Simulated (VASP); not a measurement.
Wanted: the native input for a VASP 6.6.1 run.

- Task: single point
- Functional: LDA
- Potentials or basis: VASP PAW LDA potentials, release 64 (Sr_sv, O)
- Cutoff: 600 eV
- k mesh: 6 × 6 × 6
- Occupations: gaussian, width 0.01 eV
- Spin: no spin polarisation
- Dipole correction: no
- Further INCAR settings: ALGO = Normal; EDIFF = 1e-06; NBANDS = 15

The structure of SrO lies in POSCAR:

```
SrO
1.0
    0.0000000000      2.5663000000      2.5663000000
    2.5663000000      0.0000000000      2.5663000000
    2.5663000000      2.5663000000      0.0000000000
Sr O
1 1
Direct
    0.5000000000      0.5000000000      0.5000000000
    0.0000000000      0.0000000000      0.0000000000
```

One way to write it, as run:

INCAR

```
ALGO = Normal
EDIFF = 1E-6
ENCUT = 600
GGA = CA
GGA_COMPAT = F
ISIF = 2
ISMEAR = 0
LASPH = T
LCHARG = T
LELF = T
LREAL = F
LVHAR = T
LWAVE = F
NBANDS = 15
NELM = 120
PREC = Accurate
SIGMA = 0.01
```

KPOINTS

```
k-points
0
Gamma
  6 6 6
```

Potentials or basis: VASP PAW LDA potentials, release 64 (Sr_sv, O).

Run with:

```bash
$ cat potpaw_LDA.64/Sr_sv/POTCAR potpaw_LDA.64/O/POTCAR > POTCAR
$ mpirun -np 1 vasp_std > vasp.out
```

It gave:

The pressure is -3.2 GPa. The band gap on the k mesh is 3.10 eV (least direct gap 3.18 eV).

Caveat: the cell stands under tension.

Wall time 10 s on 1 thread of AMD EPYC 7R43 64-Core Processor (Zen 3) (shared host), peak memory 0.12 GiB.
